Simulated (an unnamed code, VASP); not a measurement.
**One calculation of IrF, two programs**

```
CELL_PARAMETERS angstrom
2.86420 0.00000 0.00000
0.00000 2.86420 0.00000
0.00000 0.00000 7.10412
ATOMIC_POSITIONS crystal
Ir 0.00000 0.50000 0.39277
Ir 0.50000 0.00000 0.60723
F 0.00000 0.50000 0.80676
F 0.50000 0.00000 0.19324
```

Change from the starting cell: species swapped into the HfAu type (P4/nmm, No. 129).

Alike in both runs: functional PBE; k mesh 6 × 6 × 4; occupations gaussian, width 0.1 eV; collinear spin.

The unnamed code relaxed the structure, and its values are those at the end. VASP's run is a single point on that final structure, the one shown.

```csv
,VASP,unnamed code
version,VASP 6.6.1,unnamed code
potentials or method,"VASP PAW PBE potentials, release 64 (Ir_sv_GW, F)","scalar-relativistic, plane waves, PAW"
plane-wave cutoff (eV),700,420
valence electrons in the cell,48,48
```

```csv
,VASP,unnamed code,unnamed code less VASP
gap on the k mesh at the Fermi level (eV),none,none,-
pressure (GPa),-0.4,0.0,+0.43
rms of the force components (eV/Å),0.004,0.001,-0.0034
net moment per atom (μB),0.00,0.00,0.000
```

A gap of «none» marks a metal or a gap that the smearing closes. The unnamed code's warnings: seeded moment not kept.

The k mesh is coarse, so the values compare programs but aren't converged. Neither program's run includes spin-orbit coupling.

How long it took:

- unnamed code: 106 s of wall time on 1 thread of an Arm Neoverse V2, started by `dft run input.yaml --threads 1 --pin off --max-ram 2560MiB --backend cpu --events-out ev --progress --plain --runs-dir out`.

Each run was timed once on a host shared with other jobs, which can slow it. The unnamed code's time covers its whole relaxation, of 18 steps. The unnamed code was a development build.
